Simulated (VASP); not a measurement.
# Fe (Fmmm) in VASP: notebook, part 2 of 2

VASP 6.6.1.

## Step 3: Single point, LDA, collinear spin, antiferromagnetic start (10.23 Å³/atom)

The input, INCAR:

```
PREC = Accurate
ENCUT = 600
EDIFF = 1E-6
ISMEAR = -1
SIGMA = 0.08
LREAL = False
LASPH = True
NELM = 200
ALGO = Normal
ISIF = 2
LWAVE = False
LCHARG = False
ISPIN = 2
MAGMOM = -3 3
LORBIT = 11
LMAXMIX = 4
GGA = CA
NBANDS = 19
GGA_COMPAT = False
```

The input, KPOINTS:

```
regular mesh
0
Gamma
  13 13 9
```

The input, POSCAR:

```
Fe
1.0
    1.6653702150     -1.6909964720      0.0000000000
    1.6653702150      1.6909964720      0.0000000000
    0.0000000000      0.0000000000      3.6339737697
Fe
2
Direct
    0.5000000000      0.5000000000      0.5000000000
    0.0000000000      0.0000000000      0.0000000000
```

Potentials or basis: VASP PAW LDA potentials, release 64 (Fe).

The run is started by

```
$ cat potpaw_LDA.64/Fe/POTCAR > POTCAR
$ mpirun -np 1 vasp_std > vasp.out
```

OUTCAR:

```text
PREC = Accurate
   ENCUT = 600
   EDIFF = 1E-6
   ISMEAR = -1
   LREAL = False
   LASPH = True
   NELM = 200
   ISIF = 2
   ISPIN = 2
   LORBIT = 11
   GGA = CA

 ion  position               nearest neighbor table
   1  0.500  0.500  0.500-   2 2.46   2 2.46   2 2.46   2 2.46   2 2.48   2 2.48   2 2.48   2 2.48

   2  0.000  0.000  0.000-   1 2.46   1 2.46   1 2.46   1 2.46   1 2.48   1 2.48   1 2.48   1 2.48

  LATTYP: Found a base centered orthorhombic cell.
 ALAT       =     3.3307404300
 B/A-ratio  =     1.0153877239
 C/A-ratio  =     1.0910408199

  Lattice vectors:

 A1 = (   1.6653702150,  -1.6909964720,   0.0000000000)
 A2 = (   1.6653702150,   1.6909964720,   0.0000000000)
 A3 = (   0.0000000000,   0.0000000000,   3.6339737697)

Analysis of symmetry for initial positions (statically):
=====================================================================
 Subroutine PRICEL returns following result:

  LATTYP: Found a face centered orthorhombic cell.
 ALAT       =     3.3307404300
 B/A-ratio  =     1.0153877239
 C/A-ratio  =     1.0910408199
[... 12 lines left out ...]
 Subroutine GETGRP returns: Found  8 space group operations
 (whereof  8 operations were pure point group operations)
 out of a pool of  8 trial point group operations.

The static configuration has the point symmetry D_2h.

Analysis of symmetry for dynamics (positions and initial velocities):
=====================================================================
 Subroutine PRICEL returns following result:

  LATTYP: Found a face centered orthorhombic cell.
 ALAT       =     3.3307404300
 B/A-ratio  =     1.0153877239
 C/A-ratio  =     1.0910408199
[... 12 lines left out ...]
 Subroutine GETGRP returns: Found  8 space group operations
 (whereof  8 operations were pure point group operations)
 out of a pool of  8 trial point group operations.

The dynamic configuration has the point symmetry D_2h.

Analysis of structural, dynamic, and magnetic symmetry:
=====================================================================
 Subroutine PRICEL returns following result:

  LATTYP: Found a face centered orthorhombic cell.
 ALAT       =     3.3307404300
 B/A-ratio  =     1.0153877239
 C/A-ratio  =     1.0910408199
[... 12 lines left out ...]
 Subroutine GETGRP returns: Found  8 space group operations
 (whereof  8 operations were pure point group operations)
 out of a pool of  8 trial point group operations.

The overall configuration has the point symmetry D_2h.

 Subroutine INISYM returns: Found  8 space group operations
 (whereof  8 operations are pure point group operations),
 and found     2 'primitive' translations

----------------------------------------------------------------------------------------

                                     Primitive cell

  volume of cell :      10.2338

  direct lattice vectors                    reciprocal lattice vectors
     0.000000000 -1.690996472 -1.816986885    -0.300233543 -0.295683645 -0.275180853
     1.665370215  0.000000000 -1.816986885     0.300233543  0.295683645 -0.275180853
     1.665370215 -1.690996472  0.000000000     0.300233543 -0.295683645  0.275180853

  length of vectors
     2.482118129  2.464731079  2.373378820     0.503282723  0.503282723  0.503282723

[... 70 lines left out ...]
   ISTART =      0    job   : 0-new  1-cont  2-samecut
   ICHARG =      2    charge: 1-file 2-atom 10-const
   ISPIN  =      2    spin polarized calculation?
   LNONCOLLINEAR =      F non collinear calculations
   LSORBIT =      F    spin-orbit coupling
   LASPH  =      T    aspherical Exc in radial PAW
   ENCUT  =  600.0 eV  44.10 Ry    6.64 a.u.   4.74  4.74  7.26*2*pi/ulx,y,z
   NELM   =    200;   NELMIN=  2; NELMDL= -5     # of ELM steps
   EDIFF  = 0.1E-05   stopping-criterion for ELM
   LREAL  =      F    real-space projection
   EDIFFG = 0.1E-04   stopping-criterion for IOM
   NSW    =      0    number of steps for IOM
   IBRION =     -1    ionic relax: 0-MD 1-quasi-New 2-CG
   NFREE  =      0    steps in history (QN), initial steepest desc. (CG)
   ISIF   =      2    stress and relaxation
   ISYM   =      2    0-nonsym 1-usesym 2-fastsym
   POTIM  = 0.5000    time-step for ionic-motion
   TEBEG  =    0.0;   TEEND  =   0.0 temperature during run
   PSTRESS=    0.0 pullay stress
   NELECT =      16.0000    total number of electrons
   NUPDOWN=      -1.0000    fix difference up-down
   EMIN   =  10.00;   EMAX   =-10.00  energy-range for DOS
   EFERMI =   0.00;   METHOD = LEGACY
   ISMEAR =    -1;   SIGMA  =   0.08  broadening in eV -4-tet -1-fermi 0-gaus
   EFERMI_NEDOS =   21; number of points for ismear=-14 and -15
   IALGO  =     38    algorithm
   IMIX   =      4    mixing-type and parameters
     AMIX     =   0.40;   BMIX     =  1.00
     AMIX_MAG =   1.60;   BMIX_MAG =  1.00
  volume/ion in A,a.u.               =      10.23        69.06
  Fermi-wavevector in a.u.,A,eV,Ry     =   1.508087  2.849871 30.944090  2.274326
  Thomas-Fermi vector in A             =   2.618588
   LORBIT       =     11    0 simple, 1 ext, 2 COOP (PROOUT), +10 PAW based schemes
   GGA     = CA    functional components
   LHFCALC =     F    Hartree Fock is set to
   AEXX    =    0.0000 exact exchange contribution
   IVDW    =     0    specifies the selected vdW correction
   LEPSILON=     F    determine dielectric tensor
   LRPA    =     F    only Hartree local field effects (RPA)
 spin polarized calculation
  energy-cutoff  :      600.00
  volume of cell :       20.47
 maximum number of plane-waves:       697
   NGX =  9   NGY =  9   NGZ = 15

 number of electron      15.9999995 magnetization      -0.0000000

 number of electron      15.9999995 magnetization       0.0000000

 Free energy of the ion-electron system (eV)
  ---------------------------------------------------
  ext. energy  EPLUGINS =         0.00000000
  ---------------------------------------------------
  free energy    TOTEN  =       -18.56629137 eV

  energy without entropy =      -18.50383536  energy(sigma->0) =      -18.53506336

 E-fermi :   6.7927     XC(G=0): -14.0403

 val. band max:        6.7916346634   @ k =  -0.1538   0.1538   0.4444
 cond. band min:       6.7935454765   @ k =   0.2308   0.2308   0.0000
 fundamental gap:      0.0019108131
 Fermi energy:         6.7926619191

 spin component 1

 k-point     1 :       0.0000    0.0000    0.0000
  band No.  band energies     occupation
      1      -2.1229      1.00000
      2       1.7048      1.00000
      3       2.4981      1.00000
      4       4.6679      1.00000
      5       5.1721      1.00000
      6       5.2733      1.00000
[... 517 lines left out ...]
     18      28.1577      0.00000
     19      33.7938      0.00000

 [... further k-points ...]

 spin component 2

 k-point     1 :       0.0000    0.0000    0.0000
  band No.  band energies     occupation
      1      -2.1229      1.00000
      2       1.7048      1.00000
      3       2.4981      1.00000
      4       4.6679      1.00000
      5       5.1721      1.00000
      6       5.2733      1.00000
[... 517 lines left out ...]
     18      28.1577      0.00000
     19      33.7938      0.00000

 [... further k-points ...]

------------------------ aborting loop because EDIFF is reached ----------------------------------------

  FORCE on cell =-STRESS in cart. coord.  units (eV):
  Direction    XX          YY          ZZ          XY          YZ          ZX
  --------------------------------------------------------------------------------------
  -------------------------------------------------------------------------------------
  Total       -0.8624431     -1.1332689     -2.7139940      0.0000000      0.0000000      0.0000000
  in kB      -67.5111855    -88.7111641   -212.4487566      0.0000000      0.0000000      0.0000000
  external PRESSURE =    -122.8903687 kB  Pullay stress =       0.0000000 kB

 VOLUME and BASIS-vectors are now :
 -----------------------------------------------------------------------------
  energy-cutoff  :      600.00
  volume of cell :       20.47
      direct lattice vectors                 reciprocal lattice vectors
     1.665370215 -1.690996472  0.000000000     0.300233543 -0.295683645  0.000000000
     1.665370215  1.690996472  0.000000000     0.300233543  0.295683645  0.000000000
     0.000000000  0.000000000  3.633973770     0.000000000  0.000000000  0.275180853

 POSITION                                       TOTAL-FORCE (eV/Angst)
 -----------------------------------------------------------------------------------
      1.66537      0.00000      1.81699         0.000000      0.000000      0.000000
      0.00000      0.00000      0.00000        -0.000000     -0.000000     -0.000000
 -----------------------------------------------------------------------------------
    total drift:                                0.000000      0.000000      0.000000

  FREE ENERGIE OF THE ION-ELECTRON SYSTEM (eV)
  ---------------------------------------------------
  free  energy   TOTEN  =       -18.5662913722 eV

  energy  without entropy=      -18.5038353564  energy(sigma->0) =      -18.53506336

 total charge

# of ion       s       p       d       tot
------------------------------------------
    1        0.538   0.633   6.339   7.510
    2        0.538   0.633   6.339   7.510
--------------------------------------------------
tot          1.076   1.266  12.678  15.020

 magnetization (x)

# of ion       s       p       d       tot
------------------------------------------
    1       -0.010  -0.025  -1.025  -1.060
    2        0.010   0.025   1.025   1.060
--------------------------------------------------
tot          0.000   0.000   0.000   0.000
```

Run time: 4.4 min. Hardware: 1 thread of Oxide Virtual Turin-like, shared host; peak memory 0.23 GiB.

Results:

| Quantity | Value |
| --- | --- |
| Free energy | -18.5663 eV |
| Pressure | -12.3 GPa |
| Band gap on the k mesh | zero (filled and empty bands overlap) |
| Net moment | 0.00 μB per cell |
| Site moments | Fe -1.06, +1.06 μB |
| Valence electrons inside the program's atomic spheres | Fe 7.51 |

Caveat: the stress differs along the axes, from -21 to -7 GPa; the antiferromagnetic order is the one typed at the start, and another may lie lower.
